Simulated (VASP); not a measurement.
# ThAs (P4_2/mmc) in VASP: further runs

Runs on ThAs. Level: LDA. Tasks: single point, relaxation of shape and atoms at fixed volume.

Everything below comes from runs of VASP 6.6.1. Logs are shortened: lines on timing, memory, paths and dates and some standing lists are left out, and cuts for length are marked.

### 1 The cell of the first run

The structure is tetragonal, space group P4_2/mmc (No. 131). Conventional cell: a = 4.176 Å, b = 4.176 Å, c = 7.669 Å, α = 90.00°, β = 90.00°, γ = 90.00°. Within 3.7 Å of Th (site symmetry mmm) lie 4 As at 2.83 Å. As (site symmetry -4m2) has 4 Th at 2.83 Å and 2 As at 3.83 Å within 3.9 Å.

### 2 Single point, LDA

INCAR reads:

```
  ALGO = Normal
  EDIFF = 1E-6
  ENCUT = 520
  GGA = CA
  ISIF = 2
  ISMEAR = 0
  LASPH = T
  LCHARG = F
  LREAL = F
  LWAVE = F
  NBANDS = 25
  NELM = 100
  PREC = Accurate
  SIGMA = 0.05
```

KPOINTS reads:

```
k-points
0
Gamma
  8 8 4
```

POSCAR reads:

```
ThAs
1.0
    4.1762945168      0.0000000000      0.0000000000
    0.0000000000      4.1762945168      0.0000000000
    0.0000000000      0.0000000000      7.6689265902
Th As
2 2
Direct
    0.0000000000      0.5000000000      0.0000000000
    0.5000000000      0.0000000000      0.5000000000
    0.0000000000      0.0000000000      0.2500000000
    0.0000000000      0.0000000000      0.7500000000
```

Potentials or basis: VASP PAW LDA potentials, release 64 (Th, As).

The run is started by

```sh
> cat potpaw_LDA.64/Th/POTCAR potpaw_LDA.64/As/POTCAR > POTCAR
> mpirun -np 1 vasp_std > vasp.out
```

OUTCAR:

```text
EDIFF = 1E-6
   ENCUT = 520
   GGA = CA
   ISIF = 2
   ISMEAR = 0
   LASPH = T
   LREAL = F
   NELM = 100
   PREC = Accurate

 ion  position               nearest neighbor table
   1  0.000  0.500  0.000-   3 2.83   4 2.83   3 2.83   4 2.83
   2  0.500  0.000  0.500-   3 2.83   4 2.83   3 2.83   4 2.83
   3  0.000  0.000  0.250-   1 2.83   2 2.83   1 2.83   2 2.83
   4  0.000  0.000  0.750-   1 2.83   2 2.83   1 2.83   2 2.83

  LATTYP: Found a simple tetragonal cell.
 ALAT       =     4.1762945168
 C/A-ratio  =     1.8362992742

  Lattice vectors:

 A1 = (   4.1762945168,   0.0000000000,   0.0000000000)
 A2 = (   0.0000000000,   4.1762945168,   0.0000000000)
 A3 = (   0.0000000000,   0.0000000000,   7.6689265902)

Analysis of symmetry for initial positions (statically):
=====================================================================
 Subroutine PRICEL returns:
 Original cell was already a primitive cell.

 Routine SETGRP: Setting up the symmetry group for a
 simple tetragonal supercell.

 Subroutine GETGRP returns: Found 16 space group operations
 (whereof  8 operations were pure point group operations)
 out of a pool of 16 trial point group operations.

The static configuration has the point symmetry D_2h.
 The point group associated with its full space group is D_4h.

Analysis of symmetry for dynamics (positions and initial velocities):
=====================================================================
 Subroutine PRICEL returns:
 Original cell was already a primitive cell.

 Routine SETGRP: Setting up the symmetry group for a
 simple tetragonal supercell.

 Subroutine GETGRP returns: Found 16 space group operations
 (whereof  8 operations were pure point group operations)
 out of a pool of 16 trial point group operations.

The dynamic configuration has the point symmetry D_2h.
 The point group associated with its full space group is D_4h.

 Subroutine INISYM returns: Found 16 space group operations
 (whereof  8 operations are pure point group operations),
 and found     1 'primitive' translations

----------------------------------------------------------------------------------------

                                     Primitive cell

  volume of cell :     133.7571

  direct lattice vectors                    reciprocal lattice vectors
     4.176294517  0.000000000  0.000000000     0.239446714  0.000000000  0.000000000
     0.000000000  4.176294517  0.000000000     0.000000000  0.239446714  0.000000000
     0.000000000  0.000000000  7.668926590     0.000000000  0.000000000  0.130396345

  length of vectors
     4.176294517  4.176294517  7.668926590     0.239446714  0.239446714  0.130396345

  position of ions in fractional coordinates (direct lattice)
     0.000000000  0.500000000  0.000000000
     0.500000000  0.000000000  0.500000000
     0.000000000  0.000000000  0.250000000
     0.000000000  0.000000000  0.750000000

  ion indices of the primitive-cell ions
   primitive index   ion index
                 1           1
                 2           2
                 3           3
                 4           4

----------------------------------------------------------------------------------------

 KPOINTS: k-points

Automatic generation of k-mesh.
 Grid dimensions read from file:
 generate k-points for:    8    8    4

 Generating k-lattice:

  Cartesian coordinates                     Fractional coordinates (reciprocal lattice)
     0.029930839  0.000000000  0.000000000     0.125000000  0.000000000  0.000000000
     0.000000000  0.029930839  0.000000000     0.000000000  0.125000000  0.000000000
     0.000000000  0.000000000  0.032599086     0.000000000  0.000000000  0.250000000

  Length of vectors
     0.029930839  0.029930839  0.032599086

  Shift w.r.t. Gamma in fractional coordinates (k-lattice)
     0.000000000  0.000000000  0.000000000

 Subroutine IBZKPT returns following result:
 ===========================================

 Found     45 irreducible k-points:

 Following reciprocal coordinates:
            Coordinates               Weight
  0.000000  0.000000  0.000000      1.000000
  0.125000  0.000000  0.000000      4.000000
  0.250000  0.000000  0.000000      4.000000
  0.375000  0.000000  0.000000      4.000000
  0.500000  0.000000  0.000000      2.000000
  0.125000  0.125000  0.000000      4.000000
[... 16 lines left out ...]
  0.375000  0.125000  0.250000     16.000000
  0.500000  0.125000  0.250000      8.000000
 [... further k-points ...]
   k-points           NKPTS =     45   k-points in BZ     NKDIM =     45   number of bands    NBANDS=     25
   number of dos      NEDOS =    301   number of ions     NIONS =      4
   total plane-waves  NPLWV =  61440
   dimension x,y,z NGX =    32 NGY =   32 NGZ =   60
   dimension x,y,z NGXF=    64 NGYF=   64 NGZF=  120
   ions per type =               2   2
   NGX,Y,Z   is equivalent  to a cutoff of  12.74, 12.74, 13.01 a.u.
   NGXF,Y,Z  is equivalent  to a cutoff of  25.48, 25.48, 26.01 a.u.
 SYSTEM =  unknown system
   PREC   = accura    normal or accurate (medium, high low for compatibility)
   ISTART =      0    job   : 0-new  1-cont  2-samecut
   ICHARG =      2    charge: 1-file 2-atom 10-const
   ISPIN  =      1    spin polarized calculation?
   LNONCOLLINEAR =      F non collinear calculations
   LSORBIT =      F    spin-orbit coupling
   LASPH  =      T    aspherical Exc in radial PAW
   ENCUT  =  520.0 eV  38.22 Ry    6.18 a.u.   7.77  7.77 14.26*2*pi/ulx,y,z
   NELM   =    100;   NELMIN=  2; NELMDL= -5     # of ELM steps
   EDIFF  = 0.1E-05   stopping-criterion for ELM
   LREAL  =      F    real-space projection
   EDIFFG = 0.1E-04   stopping-criterion for IOM
   NSW    =      0    number of steps for IOM
   IBRION =     -1    ionic relax: 0-MD 1-quasi-New 2-CG
   NFREE  =      0    steps in history (QN), initial steepest desc. (CG)
   ISIF   =      2    stress and relaxation
   ISYM   =      2    0-nonsym 1-usesym 2-fastsym
   POTIM  = 0.5000    time-step for ionic-motion
   TEBEG  =    0.0;   TEEND  =   0.0 temperature during run
   PSTRESS=    0.0 pullay stress
   NELECT =      34.0000    total number of electrons
   NUPDOWN=      -1.0000    fix difference up-down
   EMIN   =  10.00;   EMAX   =-10.00  energy-range for DOS
[... 5 lines left out ...]
     AMIX     =   0.40;   BMIX     =  1.00
     AMIX_MAG =   1.60;   BMIX_MAG =  1.00
  volume/ion in A,a.u.               =      33.44       225.66
  Fermi-wavevector in a.u.,A,eV,Ry     =   1.037040  1.959722 14.632414  1.075452
  Thomas-Fermi vector in A             =   2.171459
   LORBIT       =      0    0 simple, 1 ext, 2 COOP (PROOUT), +10 PAW based schemes
   GGA     = CA    functional components
   LHFCALC =     F    Hartree Fock is set to
   AEXX    =    0.0000 exact exchange contribution
   IVDW    =     0    specifies the selected vdW correction
   LEPSILON=     F    determine dielectric tensor
   LRPA    =     F    only Hartree local field effects (RPA)
 non-spin polarized calculation
 Gauss-broadening in eV      SIGMA  =   0.05
  energy-cutoff  :      520.00
  volume of cell :      133.76
 maximum number of plane-waves:      3622
 NGX is ok and might be reduce to    32
   NGX = 15   NGY = 15   NGZ = 29

 number of electron      33.9999994 magnetization

 Free energy of the ion-electron system (eV)
  ---------------------------------------------------
  ext. energy  EPLUGINS =         0.00000000
  ---------------------------------------------------
  free energy    TOTEN  =       -28.81906665 eV

  energy without entropy =      -28.81542304  energy(sigma->0) =      -28.81724485

 E-fermi :   4.7575     XC(G=0):  -9.5092

 val. band max:        4.7535960821   @ k =   0.1250   0.1250   0.0000
 cond. band min:       4.7779211171   @ k =   0.2500   0.1250   0.5000
 fundamental gap:      0.0243250350
 Fermi energy:         4.7574546369

 k-point     1 :       0.0000    0.0000    0.0000
  band No.  band energies     occupation
      1     -35.2459      2.00000
      2     -35.2382      2.00000
      3     -13.7390      2.00000
      4     -13.2823      2.00000
      5     -13.1860      2.00000
      6     -13.1860      2.00000
[... 17 lines left out ...]
     24       6.3280      0.00000
     25       6.3349      0.00000

 k-point     2 :       0.1250    0.0000    0.0000
  band No.  band energies     occupation
      1     -35.2439      2.00000
      2     -35.2368      2.00000
      3     -13.7097      2.00000
      4     -13.2847      2.00000
      5     -13.2769      2.00000
      6     -13.1811      2.00000
[... 17 lines left out ...]
     24       6.3007      0.00000
     25       6.3208      0.00000

 k-point     3 :       0.2500    0.0000    0.0000
  band No.  band energies     occupation
      1     -35.2391      2.00000
      2     -35.2334      2.00000
      3     -13.6325      2.00000
      4     -13.4863      2.00000
      5     -13.2957      2.00000
      6     -13.1862      2.00000
[... 17 lines left out ...]
     24       6.2040      0.00000
     25       6.2288      0.00000

 k-point     4 :       0.3750    0.0000    0.0000
  band No.  band energies     occupation
      1     -35.2343      2.00000
      2     -35.2299      2.00000
      3     -13.6810      2.00000
      4     -13.5389      2.00000
      5     -13.3214      2.00000
      6     -13.2948      2.00000
[... 17 lines left out ...]
     24       6.1362      0.00000
     25       6.3636      0.00000

 k-point     5 :       0.5000    0.0000    0.0000
  band No.  band energies     occupation
      1     -35.2323      2.00000
      2     -35.2285      2.00000
      3     -13.7579      2.00000
      4     -13.4869      2.00000
      5     -13.3447      2.00000
      6     -13.3387      2.00000
[... 17 lines left out ...]
     24       6.1734      0.00000
     25       6.4555      0.00000

 k-point     6 :       0.1250    0.1250    0.0000
  band No.  band energies     occupation
      1     -35.2420      2.00000
      2     -35.2354      2.00000
      3     -13.6808      2.00000
      4     -13.2995      2.00000
      5     -13.2863      2.00000
      6     -13.2443      2.00000
[... 17 lines left out ...]
     24       6.2639      0.00000
     25       6.3641      0.00000
[... 393 lines left out ...]
 k-point    21 :       0.1250    0.1250    0.2500
  band No.  band energies     occupation
      1     -35.2410      2.00000
      2     -35.2363      2.00000
      3     -13.6349      2.00000
      4     -13.3819      2.00000
      5     -13.2580      2.00000
      6     -13.2423      2.00000
[... 17 lines left out ...]
     24       6.2771      0.00000
     25       6.3615      0.00000

 k-point    22 :       0.2500    0.1250    0.2500
  band No.  band energies     occupation
      1     -35.2365      2.00000
      2     -35.2326      2.00000
      3     -13.6087      2.00000
      4     -13.4726      2.00000
      5     -13.3219      2.00000
      6     -13.2434      2.00000
[... 17 lines left out ...]
     24       6.3100      0.00000
     25       6.4196      0.00000

 k-point    23 :       0.3750    0.1250    0.2500
  band No.  band energies     occupation
      1     -35.2321      2.00000
      2     -35.2287      2.00000
      3     -13.7291      2.00000
      4     -13.4543      2.00000
      5     -13.3505      2.00000
      6     -13.2643      2.00000
[... 17 lines left out ...]
     24       6.2870      0.00000
     25       6.3962      0.00000

 k-point    24 :       0.5000    0.1250    0.2500
  band No.  band energies     occupation
      1     -35.2304      2.00000
      2     -35.2271      2.00000
      3     -13.7977      2.00000
      4     -13.4132      2.00000
      5     -13.3837      2.00000
      6     -13.2878      2.00000
[... 17 lines left out ...]
     24       6.1908      0.00000
     25       6.3949      0.00000

 [... further k-points ...]

------------------------ aborting loop because EDIFF is reached ----------------------------------------

  FORCE on cell =-STRESS in cart. coord.  units (eV):
  Direction    XX          YY          ZZ          XY          YZ          ZX
  --------------------------------------------------------------------------------------
  -------------------------------------------------------------------------------------
  Total        0.1543217      0.1543217      0.1495663     -0.0000000      0.0000000      0.0000000
  in kB        1.8485056      1.8485056      1.7915439     -0.0000000      0.0000000      0.0000000
  external PRESSURE =       1.8295184 kB  Pullay stress =       0.0000000 kB

 VOLUME and BASIS-vectors are now :
 -----------------------------------------------------------------------------
  energy-cutoff  :      520.00
  volume of cell :      133.76
      direct lattice vectors                 reciprocal lattice vectors
     4.176294517  0.000000000  0.000000000     0.239446714  0.000000000  0.000000000
     0.000000000  4.176294517  0.000000000     0.000000000  0.239446714  0.000000000
     0.000000000  0.000000000  7.668926590     0.000000000  0.000000000  0.130396345

 POSITION                                       TOTAL-FORCE (eV/Angst)
 -----------------------------------------------------------------------------------
      0.00000      2.08815      0.00000         0.000000     -0.000000      0.000000
      2.08815      0.00000      3.83446         0.000000     -0.000000      0.000000
      0.00000      0.00000      1.91723         0.000000      0.000000      0.000000
      0.00000      0.00000      5.75169        -0.000000      0.000000     -0.000000
 -----------------------------------------------------------------------------------
    total drift:                                0.000000      0.000000     -0.000000

  FREE ENERGIE OF THE ION-ELECTRON SYSTEM (eV)
  ---------------------------------------------------
  free  energy   TOTEN  =       -28.8190666522 eV

  energy  without entropy=      -28.8154230419  energy(sigma->0) =      -28.81724485
```

It took 95 s on 1 thread of AMD EPYC 9R45 (Zen 5), shared host; peak memory 0.27 GiB.

Results:

* Free energy: -28.8191 eV
* Pressure: 0.2 GPa
* Band gap on the k mesh: zero (bands 17 and 18 overlap by 1.57 eV)

Caveat: spin-orbit coupling is left out, which moves the levels of the heavy elements.

(Continued in part 2 of 2.)

The gap in the log of VASP goes by the Fermi energy; the results here count the filled bands.